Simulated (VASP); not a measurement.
## ZrTiGa5: single point with r2SCAN

Crystal: ZrTiGa5.

```
Ga Zr Ti
1.0
     4.24757    0.00000    0.00000
     0.00000    4.24757    0.00000
     0.00000    0.00000    6.74614
Ga Zr Ti
5 1 1
Direct
  0.00000 0.50000 0.30480
  0.50000 0.00000 0.30480
  0.00000 0.50000 0.69520
  0.50000 0.00000 0.69520
  0.50000 0.50000 0.00000
  0.00000 0.00000 0.00000
  0.00000 0.00000 0.50000
```

```json
{"Program": "VASP 6.6.1", "Task": "single point", "Functional": "r2SCAN", "Potentials or basis": "VASP PAW PBE potentials, release 64 (Ga_d, Zr_sv, Ti_sv)", "Cutoff": "520 eV", "k mesh": "8 × 8 × 5", "Occupations": "fermi-dirac, width 0.1 eV", "Spin": "no spin polarisation"}
```

```
Pressure               : 3.8 GPa
Largest force          : 1.314 eV/Å
Band gap on the k mesh : zero (an odd number of electrons rules out a gap without spin polarisation)
```

Forces on the atoms (eV/Å):
```
Ga   0.000  0.000 -1.314
Ga   0.000  0.000 -1.314
Ga   0.000  0.000  1.314
Ga   0.000  0.000  1.314
Ga   0.000  0.000  0.000
Zr   0.000  0.000  0.000
Ti   0.000  0.000  0.000
```

Stress tensor (GPa, compression positive):
```
2.20 0.00 0.00
0.00 2.20 0.00
0.00 0.00 7.11
```

Levels at points of the mesh, in eV from the Fermi level:
```tsv
k point	band 40	band 41	band 42	band 43	band 44	band 45	band 46	band 47	band 48	band 49
(0.00, 0.00, 0.00)	-2.35	-2.25	-2.25	-1.95	-0.90	0.80	1.22	1.63	1.63	1.95
(0.50, 0.00, 0.00)	-2.32	-2.22	-1.95	-0.07	0.10	0.40	0.45	0.81	1.71	1.73
(0.50, 0.50, 0.00)	-3.11	-2.88	-2.88	-2.76	-2.35	0.20	0.55	0.55	0.72	2.03
```

Wall time 17 min on 1 thread of Intel Xeon 8259CL (shared host), peak memory 0.41 GiB.

Caveat: the cell stands under pressure; the PAW data sets were made with another functional, which shifts forces and pressure a little.
